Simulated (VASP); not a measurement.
# VN2 (I4/mcm) in VASP: notebook

Runs on VN2. Level: PBE. Tasks: single point, relaxation of cell and atoms.

All numbers are computed with VASP 6.6.1; they aren't measurements. Logs are shortened: lines on timing, memory, paths and dates and some standing lists are left out, and cuts for length are marked.

### Step 1. The cell of the first run

It takes space group I4/mcm (No. 140, tetragonal). The conventional cell has a = 4.383 Å, b = 4.383 Å, c = 5.084 Å, α = 90.00°, β = 90.00°, γ = 90.00°. V (site symmetry 422) has 16 N at 2.18 to 3.01 Å and 6 V at 2.54 to 3.10 Å within 3.1 Å. Within 1.9 Å of N (site symmetry m2m) lie 1 N at 1.39 Å.

### Step 2. Single point, PBE (8.14 Å³/atom)

INCAR

```
ALGO = Normal ; EDIFF = 1E-6
ENCUT = 520 ; GGA = PE
ISIF = 2 ; ISMEAR = 0
LASPH = True ; LCHARG = True
LELF = True ; LREAL = False
LVHAR = True ; LWAVE = False
NBANDS = 32 ; NELM = 60
PREC = Accurate ; SIGMA = 0.1
```

KPOINTS

```
k-points
0
Gamma
  12 12 12
```

POSCAR

```
VN2
1.0
   -2.1915982621      2.1915982621      2.5421814796
    2.1915982621     -2.1915982621      2.5421814796
    2.1915982621      2.1915982621     -2.5421814796
V N
2 4
Direct
    0.2500000000      0.2500000000      0.0000000000
    0.7500000000      0.7500000000      0.0000000000
    0.1118840109      0.6118840109      0.7237680217
    0.6118840109      0.8881159891      0.5000000000
    0.8881159891      0.3881159891      0.2762319783
    0.3881159891      0.1118840109      0.5000000000
```

Potentials or basis: VASP PAW PBE potentials, release 64 (V_sv, N).

Started as:

```console
$ cat potpaw_PBE.64/V_sv/POTCAR potpaw_PBE.64/N/POTCAR > POTCAR
$ mpirun -np 1 vasp_std > vasp.out
```

OUTCAR:

```text
EDIFF = 1E-6
   ENCUT = 520
   GGA = PE
   ISIF = 2
   ISMEAR = 0
   LASPH = True
   LREAL = False
   NELM = 60
   PREC = Accurate

 ion  position               nearest neighbor table
   1  0.250  0.250  0.000-   5 2.18   3 2.18   6 2.18   6 2.18   4 2.18   4 2.18   3 2.18   5 2.18
                             2 2.54   2 2.54
   2  0.750  0.750  0.000-   5 2.18   3 2.18   4 2.18   4 2.18   6 2.18   6 2.18   5 2.18   3 2.18
                             1 2.54   1 2.54
   3  0.112  0.612  0.724-   5 1.39   1 2.18   2 2.18   2 2.18   1 2.18
   4  0.612  0.888  0.500-   6 1.39   2 2.18   1 2.18   2 2.18   1 2.18
   5  0.888  0.388  0.276-   3 1.39   2 2.18   1 2.18   2 2.18   1 2.18
   6  0.388  0.112  0.500-   4 1.39   1 2.18   2 2.18   1 2.18   2 2.18

  LATTYP: Found a body centered tetragonal cell.
 ALAT       =     4.3831965242
 C/A-ratio  =     1.1599669171

  Lattice vectors:

 A1 = (  -2.1915982621,   2.1915982621,   2.5421814796)
 A2 = (   2.1915982621,  -2.1915982621,   2.5421814796)
 A3 = (   2.1915982621,   2.1915982621,  -2.5421814796)

Analysis of symmetry for initial positions (statically):
=====================================================================
 Subroutine PRICEL returns:
 Original cell was already a primitive cell.

 Routine SETGRP: Setting up the symmetry group for a
 body centered tetragonal supercell.

 Subroutine GETGRP returns: Found 16 space group operations
 (whereof  8 operations were pure point group operations)
 out of a pool of 16 trial point group operations.

The static configuration has the point symmetry C_4h.
 The point group associated with its full space group is D_4h.

Analysis of symmetry for dynamics (positions and initial velocities):
=====================================================================
 Subroutine PRICEL returns:
 Original cell was already a primitive cell.

 Routine SETGRP: Setting up the symmetry group for a
 body centered tetragonal supercell.

 Subroutine GETGRP returns: Found 16 space group operations
 (whereof  8 operations were pure point group operations)
 out of a pool of 16 trial point group operations.

The dynamic configuration has the point symmetry C_4h.
 The point group associated with its full space group is D_4h.

 Subroutine INISYM returns: Found 16 space group operations
 (whereof  8 operations are pure point group operations),
 and found     1 'primitive' translations

----------------------------------------------------------------------------------------

                                     Primitive cell

  volume of cell :      48.8414

  direct lattice vectors                    reciprocal lattice vectors
    -2.191598262  2.191598262  2.542181480     0.000000000  0.228144003  0.196681474
     2.191598262 -2.191598262  2.542181480     0.228144003  0.000000000  0.196681474
     2.191598262  2.191598262 -2.542181480     0.228144003  0.228144003  0.000000000

  length of vectors
     4.008602320  4.008602320  4.008602320     0.301219668  0.301219668  0.322644343

  position of ions in fractional coordinates (direct lattice)
     0.250000000  0.250000000  0.000000000
     0.750000000  0.750000000  0.000000000
     0.111884011  0.611884011  0.723768022
     0.611884011  0.888115989  0.500000000
     0.888115989  0.388115989  0.276231978
     0.388115989  0.111884011  0.500000000

  ion indices of the primitive-cell ions
   primitive index   ion index
                 1           1
                 2           2
                 3           3
                 4           4
                 5           5
                 6           6

----------------------------------------------------------------------------------------

 KPOINTS: k-points

Automatic generation of k-mesh.
 Grid dimensions read from file:
 generate k-points for:   12   12   12

 Generating k-lattice:

  Cartesian coordinates                     Fractional coordinates (reciprocal lattice)
     0.000000000  0.019012000  0.016390123     0.083333333  0.000000000  0.000000000
     0.019012000  0.000000000  0.016390123     0.000000000  0.083333333  0.000000000
     0.019012000  0.019012000  0.000000000     0.000000000  0.000000000  0.083333333

  Length of vectors
     0.025101639  0.025101639  0.026887029

  Shift w.r.t. Gamma in fractional coordinates (k-lattice)
     0.000000000  0.000000000  0.000000000

 Subroutine IBZKPT returns following result:
 ===========================================

 Found    163 irreducible k-points:

 Following reciprocal coordinates:
            Coordinates               Weight
  0.000000  0.000000  0.000000      1.000000
  0.083333  0.000000 -0.000000      8.000000
  0.166667  0.000000 -0.000000      8.000000
  0.250000 -0.000000  0.000000      8.000000
  0.333333  0.000000 -0.000000      8.000000
  0.416667 -0.000000  0.000000      8.000000
[... 16 lines left out ...]
  0.500000  0.166667  0.000000     16.000000
 -0.416667  0.166667 -0.000000     16.000000
[... 38 lines left out ...]
     AMIX     =   0.40;   BMIX     =  1.00
     AMIX_MAG =   1.60;   BMIX_MAG =  1.00
  volume/ion in A,a.u.               =       8.14        54.93
  Fermi-wavevector in a.u.,A,eV,Ry     =   1.604715  3.032472 35.036510  2.575111
  Thomas-Fermi vector in A             =   2.701176
   LORBIT       =      0    0 simple, 1 ext, 2 COOP (PROOUT), +10 PAW based schemes
   GGA     = PE    functional components
   LHFCALC =     F    Hartree Fock is set to
   AEXX    =    0.0000 exact exchange contribution
   IVDW    =     0    specifies the selected vdW correction
   LEPSILON=     F    determine dielectric tensor
   LRPA    =     F    only Hartree local field effects (RPA)
 non-spin polarized calculation
 Gauss-broadening in eV      SIGMA  =   0.10
  energy-cutoff  :      520.00
  volume of cell :       48.84
 maximum number of plane-waves:      1345
 NGX is ok and might be reduce to    30
   NGX = 15   NGY = 15   NGZ = 15

 number of electron      46.0000006 magnetization

 Free energy of the ion-electron system (eV)
  ---------------------------------------------------
  ext. energy  EPLUGINS =         0.00000000
  ---------------------------------------------------
  free energy    TOTEN  =       -53.22395242 eV

  energy without entropy =      -53.20972832  energy(sigma->0) =      -53.21684037

 E-fermi :  10.5542     XC(G=0): -13.3201

 val. band max:       10.5534520420   @ k =  -0.3333   0.3333   0.3333
 cond. band min:      10.5547068841   @ k =  -0.4167   0.2500   0.0833
 fundamental gap:      0.0012548420
 Fermi energy:        10.5542261367

 k-point     1 :       0.0000    0.0000    0.0000
  band No.  band energies     occupation
      1     -55.0200      2.00000
      2     -54.8933      2.00000
      3     -29.0264      2.00000
      4     -28.8660      2.00000
      5     -28.8660      2.00000
      6     -28.8580      2.00000
[... 24 lines left out ...]
     31      12.5517      0.00000
     32      14.7781      0.00000

 k-point     2 :       0.0833    0.0000   -0.0000
  band No.  band energies     occupation
      1     -55.0178      2.00000
      2     -54.8955      2.00000
      3     -29.0152      2.00000
      4     -28.8664      2.00000
      5     -28.8663      2.00000
      6     -28.8590      2.00000
[... 24 lines left out ...]
     31      12.6767      0.00000
     32      14.6731      0.00000

 k-point     3 :       0.1667    0.0000   -0.0000
  band No.  band energies     occupation
      1     -55.0114      2.00000
      2     -54.9017      2.00000
      3     -28.9824      2.00000
      4     -28.8677      2.00000
      5     -28.8670      2.00000
      6     -28.8616      2.00000
[... 24 lines left out ...]
     31      12.9637      0.00000
     32      14.3756      0.00000

 k-point     4 :       0.2500   -0.0000    0.0000
  band No.  band energies     occupation
      1     -55.0013      2.00000
      2     -54.9117      2.00000
      3     -28.9298      2.00000
      4     -28.8692      2.00000
      5     -28.8678      2.00000
      6     -28.8651      2.00000
[... 654 lines left out ...]
     31      13.1482      0.00000
     32      13.9734      0.00000

 k-point    23 :       0.5000    0.1667    0.0000
  band No.  band energies     occupation
      1     -54.9826      2.00000
      2     -54.9298      2.00000
      3     -28.9358      2.00000
      4     -28.8811      2.00000
      5     -28.8689      2.00000
      6     -28.8585      2.00000
[... 24 lines left out ...]
     31      13.2328      0.00000
     32      14.0197      0.00000

 k-point    24 :      -0.4167    0.1667   -0.0000
  band No.  band energies     occupation
      1     -54.9959      2.00000
      2     -54.9165      2.00000
      3     -28.9419      2.00000
      4     -28.9325      2.00000
      5     -28.8765      2.00000
      6     -28.8563      2.00000
[... 24 lines left out ...]
     31      13.3589      0.00000
     32      13.9755      0.00000

 [... further k-points ...]
[... 5 lines left out ...]
  --------------------------------------------------------------------------------------
  -------------------------------------------------------------------------------------
  Total       -4.5986750     -4.5986750     -4.6452796      0.0000000      0.0000000      0.0000000
  in kB     -150.8533162   -150.8533162   -152.3821179      0.0000000      0.0000000      0.0000000
  external PRESSURE =    -151.3629168 kB  Pullay stress =       0.0000000 kB

 VOLUME and BASIS-vectors are now :
 -----------------------------------------------------------------------------
  energy-cutoff  :      520.00
  volume of cell :       48.84
      direct lattice vectors                 reciprocal lattice vectors
    -2.191598262  2.191598262  2.542181480     0.000000000  0.228144003  0.196681474
     2.191598262 -2.191598262  2.542181480     0.228144003  0.000000000  0.196681474
     2.191598262  2.191598262 -2.542181480     0.228144003  0.228144003  0.000000000

 POSITION                                       TOTAL-FORCE (eV/Angst)
 -----------------------------------------------------------------------------------
      0.00000      0.00000      1.27109         0.000000     -0.000000     -0.000000
      0.00000      0.00000      3.81327         0.000000     -0.000000     -0.000000
      2.68201      0.49041      0.00000         0.036522      0.036522      0.000000
      1.70119      0.49041      2.54218        -0.036522      0.036522     -0.000000
     -0.49041      1.70119      2.54218        -0.036522     -0.036522     -0.000000
      0.49041      1.70119      0.00000         0.036522     -0.036522     -0.000000
 -----------------------------------------------------------------------------------
    total drift:                               -0.000000     -0.000000      0.000000

  FREE ENERGIE OF THE ION-ELECTRON SYSTEM (eV)
  ---------------------------------------------------
  free  energy   TOTEN  =       -53.2239524218 eV

  energy  without entropy=      -53.2097283198  energy(sigma->0) =      -53.21684037
```

Run time: 2.6 min. Hardware: 1 thread of Intel Xeon Platinum 8488C (Sapphire Rapids), shared host; peak memory 0.31 GiB.

Results:

```
Free energy            : -53.2240 eV
Pressure               : -15.1 GPa
Largest force          : 0.052 eV/Å
Band gap on the k mesh : zero (bands 23 and 24 overlap by 0.28 eV)
```

Forces on the atoms (eV/Å):
```
V    0.000  0.000  0.000
V    0.000  0.000  0.000
N    0.037  0.037  0.000
N   -0.037  0.037  0.000
N   -0.037 -0.037  0.000
N    0.037 -0.037  0.000
```

Stress tensor (GPa, compression positive):
```
-15.09   0.00   0.00
  0.00 -15.09   0.00
  0.00   0.00 -15.24
```

Levels at points of the mesh, in eV from the Fermi level:
| k point | band 20 | band 21 | band 22 | band 23 | band 24 | band 25 | band 26 | band 27 |
| --- | --- | --- | --- | --- | --- | --- | --- | --- |
| (0.00, 0.00, 0.00) | -2.68 | -2.37 | -2.29 | -2.29 | 0.71 | 0.90 | 0.90 | 1.07 |
| (0.50, 0.00, 0.00) | -3.08 | -2.81 | -2.81 | 0.15 | 0.15 | 0.66 | 0.66 | 0.91 |
| (0.50, 0.50, 0.00) | -4.40 | -2.49 | -2.40 | -1.12 | 0.01 | 0.77 | 1.03 | 1.62 |
| (0.50, 0.50, 0.50) | -1.84 | -1.84 | -0.25 | -0.12 | -0.11 | -0.07 | 0.04 | 1.65 |

Caveat: the cell stands under tension; the run has no spin polarisation.

### Step 3. Single point, PBE

This run uses another cell than the first one, of 7.68 Å³/atom.

INCAR

```
PREC     = Accurate       # precision mode
ENCUT    = 520            # plane-wave cutoff, eV
EDIFF    = 1E-7           # SCF threshold, eV
ISMEAR   = 0              # smearing method
SIGMA    = 0.1            # smearing width, eV
LREAL    = F              # projectors in reciprocal space
LASPH    = T              # aspherical terms in the spheres
NELM     = 100            # most SCF steps
ALGO     = Normal         # electronic algorithm
ISIF     = 2              # what is computed and relaxed
LWAVE    = F              # write WAVECAR
LCHARG   = T              # write CHGCAR
GGA      = PE             # functional
LELF     = T              # ELF
LVHAR    = T            
NBANDS   = 32             # bands
```

KPOINTS

```
regular mesh
0
Gamma
  12 12 12
```

POSCAR

```
VN2
1.0
   -2.1533489895      2.1533489895      2.4842410742
    2.1533489895     -2.1533489895      2.4842410742
    2.1533489895      2.1533489895     -2.4842410742
V N
2 4
Direct
    0.2500000000      0.2500000000      0.0000000000
    0.7500000000      0.7500000000      0.0000000000
    0.1135731475      0.6135731475      0.7271462950
    0.6135731475      0.8864268525      0.5000000000
    0.8864268525      0.3864268525      0.2728537050
    0.3864268525      0.1135731475      0.5000000000
```

Potentials or basis: VASP PAW PBE potentials, release 64 (V_sv, N).

Started as:

```console
$ cat potpaw_PBE.64/V_sv/POTCAR potpaw_PBE.64/N/POTCAR > POTCAR
$ mpirun -np 1 vasp_std > vasp.out
```

Run time: 7.7 min. Hardware: 1 thread of Intel Xeon 8259CL, shared host; peak memory 0.31 GiB.

The run converged. Its results:

```yaml
Free_energy: -53.3537 eV
Pressure: 0.7 GPa
Largest_force: 0.046 eV/Å
Band_gap_on_the_k_mesh: zero (bands 23 and 24 overlap by 0.39 eV)
```

Forces in eV/Å, atoms in the order of the input:
```
V    0.000  0.000  0.000
V    0.000  0.000  0.000
N    0.033  0.033  0.000
N   -0.033  0.033  0.000
N   -0.033 -0.033  0.000
N    0.033 -0.033  0.000
```

Stress tensor (GPa, compression positive):
```
0.78 0.00 0.00
0.00 0.78 0.00
0.00 0.00 0.57
```

Levels at points of the mesh, in eV from the Fermi level:
```
           k point  band 19  band 20  band 21  band 22  band 23  band 24  band 25  band 26  band 27  band 28
(0.00, 0.00, 0.00)    -3.23    -2.93    -2.65    -2.55    -2.55     0.75     0.95     0.95     1.29     1.93
(0.50, 0.00, 0.00)    -3.35    -3.35    -3.11    -3.11     0.15     0.15     0.73     0.73     1.03     1.03
(0.50, 0.50, 0.00)    -4.85    -4.62    -2.75    -2.61    -1.31     0.00     0.83     1.10     1.83     2.15
(0.50, 0.50, 0.50)    -4.68    -2.05    -2.05    -0.24    -0.19    -0.16    -0.05     0.02     1.86     1.86
```

Caveat: the run has no spin polarisation. With open d or f shells a metallic result of PBE can be an artefact of self-interaction; +U or a hybrid may open a gap.

### Step 4. Relaxation of cell and atoms, PBE

This run uses another cell than the first one, of 7.68 Å³/atom.

INCAR

```
PREC = Accurate
ENCUT = 600
EDIFF = 1E-6
ISMEAR = 0
SIGMA = 0.1
LREAL = False
LASPH = True
NELM = 100
ALGO = Normal
ISIF = 3
LWAVE = False
LCHARG = False
GGA = PE
IBRION = 2
NSW = 100
EDIFFG = -0.005
```

KPOINTS

```
Automatic mesh
0
Gamma
  12 12 12
```

POSCAR

```
VN2
1.0
   -2.1507500000      2.1507500000      2.4913500000
    2.1507500000     -2.1507500000      2.4913500000
    2.1507500000      2.1507500000     -2.4913500000
V N
2 4
Direct
    0.2500000000      0.2500000000      0.0000000000
    0.7500000000      0.7500000000      0.0000000000
    0.1151000000      0.6151000000      0.7302000000
    0.6151000000      0.8849000000      0.5000000000
    0.8849000000      0.3849000000      0.2698000000
    0.3849000000      0.1151000000      0.5000000000
```

Started as:

```console
$ cat potpaw_PBE.64/V_sv/POTCAR potpaw_PBE.64/N/POTCAR > POTCAR
$ mpirun -np 1 vasp_std > vasp.out
```

Run time: 16 min. Hardware: 1 thread of Intel Xeon 8259CL, shared host; peak memory 0.34 GiB.

Results (log left out):

- Free energy: -53.3622 eV
- Relaxed volume: 7.69 Å³/atom
- Relaxed cell: a = 3.931 Å, b = 3.931 Å, c = 3.931 Å, α = 113.55°, β = 113.55°, γ = 101.59°
- Space group after relaxing (to 0.1 Å): I4/mcm (No. 140)
- Energy gained by relaxing: 1.1 meV/atom
- Ionic steps: 6
- Pressure after relaxing: 0.0 GPa
- Band gap on the k mesh: zero (bands 23 and 24 overlap by 0.39 eV)

Step by step:
```csv
step,energy change (eV),largest force (eV/Å),pressure (GPa),volume (Å³)
1,0.0000,0.3666,-0.52,46.10
2,0.0041,0.5098,2.57,45.93
3,-0.0062,0.0002,0.79,46.02
4,-0.0065,0.0090,-0.69,46.24
5,-0.0067,0.0059,-0.13,46.15
6,-0.0068,0.0015,0.00,46.13
```

Final structure:
```yaml
crystal:
  lattice:
    - [-2.15422, 2.15422, 2.48494]
    - [2.15422, -2.15422, 2.48494]
    - [2.15422, 2.15422, -2.48494]
  atoms:
    - { symbol: V, position: [0.25000, 0.25000, 0.00000] }
    - { symbol: V, position: [0.75000, 0.75000, 0.00000] }
    - { symbol: N, position: [0.11372, 0.61372, 0.72744] }
    - { symbol: N, position: [0.61372, 0.88628, 0.50000] }
    - { symbol: N, position: [0.88628, 0.38628, 0.27256] }
    - { symbol: N, position: [0.38628, 0.11372, 0.50000] }
```

Levels at points of the mesh, in eV from the Fermi level:
```tsv
k point	band 19	band 20	band 21	band 22	band 23	band 24	band 25	band 26	band 27
(0.00, 0.00, 0.00)	-3.23	-2.92	-2.65	-2.55	-2.55	0.75	0.95	0.95	1.29
(0.50, 0.00, 0.00)	-3.35	-3.35	-3.11	-3.11	0.15	0.15	0.73	0.73	1.03
(0.50, 0.50, 0.00)	-4.85	-4.61	-2.75	-2.60	-1.32	0.00	0.83	1.10	1.82
(0.50, 0.50, 0.50)	-4.67	-2.05	-2.05	-0.25	-0.19	-0.15	-0.05	0.02	1.86
```

Caveat: the run has no spin polarisation. With open d or f shells a metallic result of PBE can be an artefact of self-interaction; +U or a hybrid may open a gap.

### Step 5. Overview

| task | cell | cutoff (eV) | gap on the mesh (eV) | pressure (GPa) | largest force (eV/Å) |
| --- | --- | --- | --- | --- | --- |
| single point | a = 4.009 Å, angles 113.7, 113.7, 101.3°, 6 atoms, atomic positions A | 520 | none | -15.1 | 0.05 |
| single point | a = 3.930 Å, angles 113.6, 113.6, 101.6°, 6 atoms, atomic positions B | 520 | none | 0.7 | 0.05 |
| relaxation of cell and atoms | relaxed from a = 3.932 Å, angles 113.7, 113.7, 101.4°, 6 atoms, atomic positions C | 600 | none | 0.0 | - |

Alike in all rows: level PBE; potentials or basis VASP PAW PBE potentials, release 64 (V_sv, N); no spin polarisation; k mesh 12 × 12 × 12; smearing gaussian 0.1 eV.

Caveats: the run has no spin polarisation; the cell stands under tension (at least some runs).

Total energies depend on the potentials used, so only differences within one code and one set of settings carry meaning.
